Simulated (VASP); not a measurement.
Set up this calculation in VASP 6.6.1, as the native input.

```yaml
Task: single point
Functional: r2SCAN
Potentials_or_basis: VASP PAW PBE potentials, release 64 (Si, C)
Cutoff: 660 eV
k_mesh: 16 × 16 × 16
Occupations: gaussian, width 0.02 eV
Spin: no spin polarisation
Dipole_correction: no
Further_INCAR_settings: ALGO = Normal; EDIFF = 1e-06; NBANDS = 11
```

Crystal: SiC.

```
Si C
1.0
     0.00000    1.86525    1.86525
     1.86525    0.00000    1.86525
     1.86525    1.86525    0.00000
Si C
1 1
Direct
  0.00000 0.00000 0.00000
  0.25000 0.25000 0.25000
```

These files were run (other wordings do the same):

POSCAR

```
SiC
1.0
    0.0000000000      1.8652471506      1.8652471506
    1.8652471506      0.0000000000      1.8652471506
    1.8652471506      1.8652471506      0.0000000000
Si C
1 1
Direct
    0.0000000000      0.0000000000      0.0000000000
    0.2500000000      0.2500000000      0.2500000000
```

INCAR.step1

```
SYSTEM = SiC
PREC = Accurate
ENCUT = 660
ISMEAR = 0
SIGMA = 0.02
LREAL = .False.
LASPH = .True.
NELM = 120
NBANDS = 11
GGA = PE
ALGO = Normal
EDIFF = 1E-5
LWAVE = .True.
LCHARG = .False.
GGA_COMPAT = .False.
```

INCAR.step2

```
SYSTEM = SiC
PREC = Accurate
ENCUT = 660
EDIFF = 1E-6
ISMEAR = 0
SIGMA = 0.02
LREAL = .False.
LASPH = .True.
NELM = 120
ALGO = Normal
ISIF = 2
LWAVE = .False.
LCHARG = .True.
METAGGA = R2SCAN
LMIXTAU = .True.
LELF = .True.
LVHAR = .True.
NBANDS = 11
ISTART = 1
GGA_COMPAT = .False.
```

KPOINTS

```
regular mesh
0
Gamma
  16 16 16
  0 0 0
```

Potentials or basis: VASP PAW PBE potentials, release 64 (Si, C).

Launch:

```bash
$ cat potpaw_PBE.64/Si/POTCAR potpaw_PBE.64/C/POTCAR > POTCAR
$ cp INCAR.step1 INCAR
$ mpirun -np 1 vasp_std > vasp.out
$ cp INCAR.step2 INCAR
$ mpirun -np 1 vasp_std > vasp.out
```

It gave:

- Pressure: 248.5 GPa
- Band gap on the k mesh: 1.27 eV (least direct gap 5.45 eV)

Caveat: the cell stands under pressure; the PAW data sets were made with another functional, which shifts forces and pressure a little.

Run time: 88 s on 1 thread of Intel Xeon 8481C, with other jobs on the host, peak memory 0.16 GiB.
